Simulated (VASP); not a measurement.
# POs2Br (R-3m) in VASP: single point with r2SCAN

Aim: the single point of POs2Br with r2SCAN.

Program: VASP 6.6.1. These are calculated values, not measurements. Logs are shortened: lines on timing, memory, paths and dates and some standing lists are left out, and cuts for length are marked.

### 1 The cell of the first run

The structure is trigonal, space group R-3m (No. 166). The conventional cell has a = 3.852 Å, b = 3.852 Å, c = 19.236 Å, α = 90.00°, β = 90.00°, γ = 120.00°. Within 3.6 Å of Os (site symmetry 3m) lie 3 P at 2.61 Å and 3 Br at 2.89 Å and 3 Os at 3.51 Å. Within 4.0 Å of Br (site symmetry -3m) lie 6 Os at 2.89 Å and 6 Br at 3.85 Å and 6 P at 3.90 Å. P (site symmetry -3m) has 6 Os at 2.61 Å within 3.4 Å.

### 2 Single point, r2SCAN

POSCAR reads:

```
POs2Br
1.0
    1.9258160000      3.3356100000      0.0000000000
   -1.9258160000      3.3356100000      0.0000000000
    0.0000000000     -2.2237400000      6.4120660000
Os Br P
2 1 1
Direct
    0.2372800000      0.2372800000      0.7118400000
    0.7627200000      0.7627200000      0.2881600000
    0.0000000000      0.0000000000      0.0000000000
    0.5000000000      0.5000000000      0.5000000000
```

INCAR.step1 reads:

```
PREC     = Accurate       # precision mode
ENCUT    = 660            # plane-wave cutoff, eV
ISMEAR   = -1             # smearing method
SIGMA    = 0.1            # smearing width, eV
LREAL    = F              # projectors in reciprocal space
LASPH    = T              # aspherical terms in the spheres
NELM     = 120            # most SCF steps
NBANDS   = 22             # bands
GGA      = PE             # functional
ALGO     = Normal         # electronic algorithm
EDIFF    = 1E-5           # SCF threshold, eV
LWAVE    = T              # write WAVECAR
LCHARG   = F              # write CHGCAR
GGA_COMPAT= F
```

INCAR.step2 reads:

```
PREC     = Accurate       # precision mode
ENCUT    = 660            # plane-wave cutoff, eV
EDIFF    = 1E-6           # SCF threshold, eV
ISMEAR   = -1             # smearing method
SIGMA    = 0.1            # smearing width, eV
LREAL    = F              # projectors in reciprocal space
LASPH    = T              # aspherical terms in the spheres
NELM     = 120            # most SCF steps
ALGO     = Normal         # electronic algorithm
ISIF     = 2              # what is computed and relaxed
LWAVE    = F              # write WAVECAR
LCHARG   = T              # write CHGCAR
METAGGA  = R2SCAN         # meta-GGA
LMIXTAU  = T            
LELF     = T              # ELF
LVHAR    = T            
NBANDS   = 22             # bands
ISTART   = 1            
GGA_COMPAT= F
```

KPOINTS reads:

```
Automatic mesh
0
Gamma
  10 10 10
```

Potentials or basis: VASP PAW PBE potentials, release 64 (Os, Br, P).

The run is started by

```sh
cat potpaw_PBE.64/Os/POTCAR potpaw_PBE.64/Br/POTCAR potpaw_PBE.64/P/POTCAR > POTCAR
cp INCAR.step1 INCAR
mpirun -np 1 vasp_std > vasp.out
cp INCAR.step2 INCAR
mpirun -np 1 vasp_std > vasp.out
```

OUTCAR:

```text
PREC = Accurate
   ENCUT = 660
   EDIFF = 1E-6
   ISMEAR = -1
   LREAL = F
   LASPH = T
   NELM = 120
   ISIF = 2
   METAGGA = R2SCAN
   ISTART = 1

 ion  position               nearest neighbor table
   1  0.237  0.237  0.712-   4 2.61   4 2.61   4 2.61   3 2.89   3 2.89   3 2.89
   2  0.763  0.763  0.288-   4 2.61   4 2.61   4 2.61   3 2.89   3 2.89   3 2.89
   3  0.000  0.000  0.000-   1 2.89   2 2.89   2 2.89   2 2.89   1 2.89   1 2.89
   4  0.500  0.500  0.500-   1 2.61   2 2.61   1 2.61   1 2.61   2 2.61   2 2.61

  LATTYP: Found a trigonal (rhomboedric) cell.
 ALAT       =     6.7867232558
 COS(alpha) =     0.8389579477

  Lattice vectors:

 A1 = (   1.9258160000,   1.1118700000,   6.4120660000)
 A2 = (  -1.9258160000,   1.1118700000,   6.4120660000)
 A3 = (   0.0000000000,  -2.2237400000,   6.4120660000)

Analysis of symmetry for initial positions (statically):
=====================================================================
 Subroutine PRICEL returns:
 Original cell was already a primitive cell.

 Routine SETGRP: Setting up the symmetry group for a
 trigonal (rhombohedral) supercell.

 Subroutine GETGRP returns: Found 12 space group operations
 (whereof 12 operations were pure point group operations)
 out of a pool of 12 trial point group operations.

The static configuration has the point symmetry D_3d.

Analysis of symmetry for dynamics (positions and initial velocities):
=====================================================================
 Subroutine PRICEL returns:
 Original cell was already a primitive cell.

 Routine SETGRP: Setting up the symmetry group for a
 trigonal (rhombohedral) supercell.

 Subroutine GETGRP returns: Found 12 space group operations
 (whereof 12 operations were pure point group operations)
 out of a pool of 12 trial point group operations.

The dynamic configuration has the point symmetry D_3d.

 Subroutine INISYM returns: Found 12 space group operations
 (whereof 12 operations are pure point group operations),
 and found     1 'primitive' translations

----------------------------------------------------------------------------------------

                                     Primitive cell

  volume of cell :      82.3793

  direct lattice vectors                    reciprocal lattice vectors
     1.925816000  3.335610000  0.000000000     0.259630204  0.149897620  0.051985325
    -1.925816000  3.335610000  0.000000000    -0.259630204  0.149897620  0.051985325
     0.000000000 -2.223740000  6.412066000     0.000000000  0.000000000  0.155955974

  length of vectors
     3.851630997  3.851630997  6.786723066     0.304268981  0.304268981  0.155955974

  position of ions in fractional coordinates (direct lattice)
     0.237280000  0.237280000  0.711840000
     0.762720000  0.762720000  0.288160000
     0.000000000  0.000000000  0.000000000
     0.500000000  0.500000000  0.500000000

  ion indices of the primitive-cell ions
   primitive index   ion index
                 1           1
                 2           2
                 3           3
                 4           4

----------------------------------------------------------------------------------------

 KPOINTS: Automatic mesh

Automatic generation of k-mesh.
 Grid dimensions read from file:
 generate k-points for:   10   10   10

 Generating k-lattice:

  Cartesian coordinates                     Fractional coordinates (reciprocal lattice)
     0.025963020  0.014989762  0.005198532     0.100000000 -0.000000000  0.000000000
    -0.025963020  0.014989762  0.005198532    -0.000000000  0.100000000  0.000000000
     0.000000000  0.000000000  0.015595597     0.000000000  0.000000000  0.100000000

  Length of vectors
     0.030426898  0.030426898  0.015595597

  Shift w.r.t. Gamma in fractional coordinates (k-lattice)
     0.000000000  0.000000000  0.000000000

 Subroutine IBZKPT returns following result:
 ===========================================

 Found    116 irreducible k-points:

 Following reciprocal coordinates:
            Coordinates               Weight
  0.000000  0.000000  0.000000      1.000000
  0.100000  0.000000  0.000000      6.000000
  0.200000  0.000000  0.000000      6.000000
  0.300000  0.000000 -0.000000      6.000000
  0.400000  0.000000  0.000000      6.000000
  0.500000  0.000000  0.000000      3.000000
[... 16 lines left out ...]
  0.300000  0.300000  0.000000      6.000000
  0.400000  0.300000  0.000000     12.000000
 [... further k-points ...]
   k-points           NKPTS =    116   k-points in BZ     NKDIM =    116   number of bands    NBANDS=     22
   number of dos      NEDOS =    301   number of ions     NIONS =      4
   total plane-waves  NPLWV =  61440
   dimension x,y,z NGX =    32 NGY =   32 NGZ =   60
   dimension x,y,z NGXF=    64 NGYF=   64 NGZF=  120
   ions per type =               2   1   1
   NGX,Y,Z   is equivalent  to a cutoff of  13.81, 13.81, 14.70 a.u.
   NGXF,Y,Z  is equivalent  to a cutoff of  27.62, 27.62, 29.39 a.u.
 SYSTEM =  unknown system
   PREC   = accura    normal or accurate (medium, high low for compatibility)
   ISTART =      1    job   : 0-new  1-cont  2-samecut
   ICHARG =      0    charge: 1-file 2-atom 10-const
   ISPIN  =      1    spin polarized calculation?
   LNONCOLLINEAR =      F non collinear calculations
   LSORBIT =      F    spin-orbit coupling
   LASPH  =      T    aspherical Exc in radial PAW
   ENCUT  =  660.0 eV  48.51 Ry    6.96 a.u.   8.07  8.07 14.22*2*pi/ulx,y,z
   NELM   =    120;   NELMIN=  2; NELMDL=  0     # of ELM steps
   EDIFF  = 0.1E-05   stopping-criterion for ELM
   LREAL  =      F    real-space projection
   EDIFFG = 0.1E-04   stopping-criterion for IOM
   NSW    =      0    number of steps for IOM
   IBRION =     -1    ionic relax: 0-MD 1-quasi-New 2-CG
   NFREE  =      0    steps in history (QN), initial steepest desc. (CG)
   ISIF   =      2    stress and relaxation
   ISYM   =      2    0-nonsym 1-usesym 2-fastsym
   POTIM  = 0.5000    time-step for ionic-motion
   TEBEG  =    0.0;   TEEND  =   0.0 temperature during run
   PSTRESS=    0.0 pullay stress
   NELECT =      28.0000    total number of electrons
   NUPDOWN=      -1.0000    fix difference up-down
   EMIN   =  10.00;   EMAX   =-10.00  energy-range for DOS
   EFERMI =   0.00;   METHOD = LEGACY
   ISMEAR =    -1;   SIGMA  =   0.10  broadening in eV -4-tet -1-fermi 0-gaus
   EFERMI_NEDOS =   21; number of points for ismear=-14 and -15
   IALGO  =     38    algorithm
   IMIX   =      4    mixing-type and parameters
     AMIX     =   0.40;   BMIX     =  1.00
     AMIX_MAG =   1.60;   BMIX_MAG =  1.00
  volume/ion in A,a.u.               =      20.59       138.98
  Fermi-wavevector in a.u.,A,eV,Ry     =   1.142496  2.159005 17.759657  1.305298
  Thomas-Fermi vector in A             =   2.279194
   LORBIT       =      0    0 simple, 1 ext, 2 COOP (PROOUT), +10 PAW based schemes
   METAGGA = R2SCAN    functional components
   LHFCALC =     F    Hartree Fock is set to
   AEXX    =    0.0000 exact exchange contribution
   IVDW    =     0    specifies the selected vdW correction
   LEPSILON=     F    determine dielectric tensor
   LRPA    =     F    only Hartree local field effects (RPA)
 non-spin polarized calculation
  energy-cutoff  :      660.00
  volume of cell :       82.38
 maximum number of plane-waves:      3192
   NGX = 17   NGY = 17   NGZ = 29

 number of electron      28.0000001 magnetization

 Free energy of the ion-electron system (eV)
  ---------------------------------------------------
  ext. energy  EPLUGINS =         0.00000000
  ---------------------------------------------------
  free energy    TOTEN  =      -122.65510182 eV

  energy without entropy =     -122.41924312  energy(sigma->0) =     -122.53717247

 E-fermi :   5.0543     XC(G=0): -11.4952

 val. band max:        5.0513735035   @ k =   0.3000   0.2000   0.2000
 cond. band min:       5.0556180509   @ k =  -0.2000   0.3000   0.1000
 fundamental gap:      0.0042445474
 Fermi energy:         5.0543289220

 k-point     1 :       0.0000    0.0000    0.0000
  band No.  band energies     occupation
      1     -12.4951      2.00000
      2      -6.7748      2.00000
      3      -2.1721      2.00000
      4       0.1568      2.00000
      5       0.1568      2.00000
      6       2.1681      2.00000
[... 14 lines left out ...]
     21      11.6351      0.00000
     22      11.6351      0.00000

 k-point     2 :       0.1000    0.0000    0.0000
  band No.  band energies     occupation
      1     -12.4580      2.00000
      2      -6.7152      2.00000
      3      -2.0371      2.00000
      4       0.0969      2.00000
      5       0.1734      2.00000
      6       1.6051      2.00000
[... 14 lines left out ...]
     21      11.4473      0.00000
     22      12.1418      0.00000

 k-point     3 :       0.2000    0.0000    0.0000
  band No.  band energies     occupation
      1     -12.3598      2.00000
      2      -6.5392      2.00000
      3      -1.6996      2.00000
      4      -0.2167      2.00000
      5       0.2021      2.00000
      6       0.6992      2.00000
[... 14 lines left out ...]
     21      11.5442      0.00000
     22      13.1633      0.00000

 k-point     4 :       0.3000    0.0000   -0.0000
  band No.  band energies     occupation
      1     -12.2355      2.00000
      2      -6.2754      2.00000
      3      -1.3341      2.00000
      4      -0.8983      2.00000
      5       0.2027      2.00000
      6       0.2993      2.00000
[... 14 lines left out ...]
     21      11.9241      0.00000
     22      12.3014      0.00000

 k-point     5 :       0.4000    0.0000    0.0000
  band No.  band energies     occupation
      1     -12.1324      2.00000
      2      -6.0163      2.00000
      3      -1.4230      2.00000
      4      -1.0413      2.00000
      5      -0.1705      2.00000
      6       0.1715      2.00000
[... 14 lines left out ...]
     21      11.6801      0.00000
     22      12.4580      0.00000

 k-point     6 :       0.5000    0.0000    0.0000
  band No.  band energies     occupation
      1     -12.0923      2.00000
      2      -5.9044      2.00000
      3      -1.5968      2.00000
      4      -0.7071      2.00000
      5      -0.6648      2.00000
      6       0.1525      2.00000
[... 14 lines left out ...]
     21      11.5160      0.00000
     22      12.4965      0.00000

 k-point     7 :       0.1000    0.1000    0.0000
  band No.  band energies     occupation
      1     -12.4574      2.00000
      2      -6.7226      2.00000
      3      -2.0057      2.00000
      4       0.0811      2.00000
      5       0.2137      2.00000
      6       1.6921      2.00000
[... 324 lines left out ...]
      6       0.0257      2.00000
[... 14 lines left out ...]
     21      11.5965      0.00000
     22      12.2132      0.00000

 k-point    21 :      -0.3000    0.2000    0.0000
  band No.  band energies     occupation
      1     -12.0939      2.00000
      2      -5.9120      2.00000
      3      -1.4733      2.00000
      4      -0.7551      2.00000
      5      -0.4580      2.00000
      6       0.1158      2.00000
[... 14 lines left out ...]
     21      11.1899      0.00000
     22      12.8673      0.00000

 k-point    22 :      -0.2000    0.2000    0.0000
  band No.  band energies     occupation
      1     -12.1777      2.00000
      2      -6.1405      2.00000
      3      -1.0954      2.00000
      4      -1.0321      2.00000
      5      -0.1036      2.00000
      6       0.2132      2.00000
[... 14 lines left out ...]
     21      11.5064      0.00000
     22      12.6552      0.00000

 k-point    23 :       0.3000    0.3000    0.0000
  band No.  band energies     occupation
      1     -12.2329      2.00000
      2      -6.3055      2.00000
      3      -1.1427      2.00000
      4      -0.9753      2.00000
      5       0.2784      2.00000
      6       0.3142      2.00000
[... 14 lines left out ...]
     21      12.1702      0.00000
     22      12.9653      0.00000

 k-point    24 :       0.4000    0.3000    0.0000
  band No.  band energies     occupation
      1     -12.1629      2.00000
      2      -6.1185      2.00000
      3      -1.4639      2.00000
      4      -0.9704      2.00000
      5       0.0598      2.00000
      6       0.4009      2.00000
[... 14 lines left out ...]
     21      11.4379      0.00000
     22      12.7560      0.00000

 [... further k-points ...]

------------------------ aborting loop because EDIFF is reached ----------------------------------------

  FORCE on cell =-STRESS in cart. coord.  units (eV):
  Direction    XX          YY          ZZ          XY          YZ          ZX
  --------------------------------------------------------------------------------------
  -------------------------------------------------------------------------------------
  Total      -12.4453100    -12.4453013    -12.3850653      0.0000000     -0.0000000      0.0000000
  in kB     -242.0461968   -242.0460287   -240.8745104      0.0000000     -0.0000000      0.0000000
  external PRESSURE =    -241.6555786 kB  Pullay stress =       0.0000000 kB

 VOLUME and BASIS-vectors are now :
 -----------------------------------------------------------------------------
  energy-cutoff  :      660.00
  volume of cell :       82.38
      direct lattice vectors                 reciprocal lattice vectors
     1.925816000  3.335610000  0.000000000     0.259630204  0.149897620  0.051985325
    -1.925816000  3.335610000  0.000000000    -0.259630204  0.149897620  0.051985325
     0.000000000 -2.223740000  6.412066000     0.000000000  0.000000000  0.155955974

 POSITION                                       TOTAL-FORCE (eV/Angst)
 -----------------------------------------------------------------------------------
      0.00000     -0.00000      4.56437        -0.000000     -0.000000     -4.223081
      0.00000      4.44748      1.84770        -0.000000      0.000000      4.223081
      0.00000      0.00000      0.00000         0.000000      0.000000      0.000000
      0.00000      2.22374      3.20603        -0.000000      0.000000      0.000000
 -----------------------------------------------------------------------------------
    total drift:                               -0.000000     -0.000000      0.000000

  FREE ENERGIE OF THE ION-ELECTRON SYSTEM (eV)
  ---------------------------------------------------
  free  energy   TOTEN  =      -122.6551018235 eV

  energy  without entropy=     -122.4192431221  energy(sigma->0) =     -122.53717247
```

Wall time 32 min (1 thread of Oxide Virtual Turin-like, shared host); peak memory 0.44 GiB.

Results:

* Free energy: -122.6551 eV
* Pressure: -24.2 GPa
* Largest force: 4.223 eV/Å
* Band gap on the k mesh: zero (bands 14 and 15 overlap by 0.52 eV)

Forces on the atoms (eV/Å):
```
Os   0.000  0.000 -4.223
Os   0.000  0.000  4.223
Br   0.000  0.000  0.000
P    0.000  0.000  0.000
```

Stress tensor (GPa, compression positive):
```
-24.20   0.00   0.00
  0.00 -24.20   0.00
  0.00   0.00 -24.09
```

Caveat: the cell stands under tension; the PAW data sets were made with another functional, which shifts forces and pressure a little; spin-orbit coupling is left out, which moves the levels of the heavy elements.
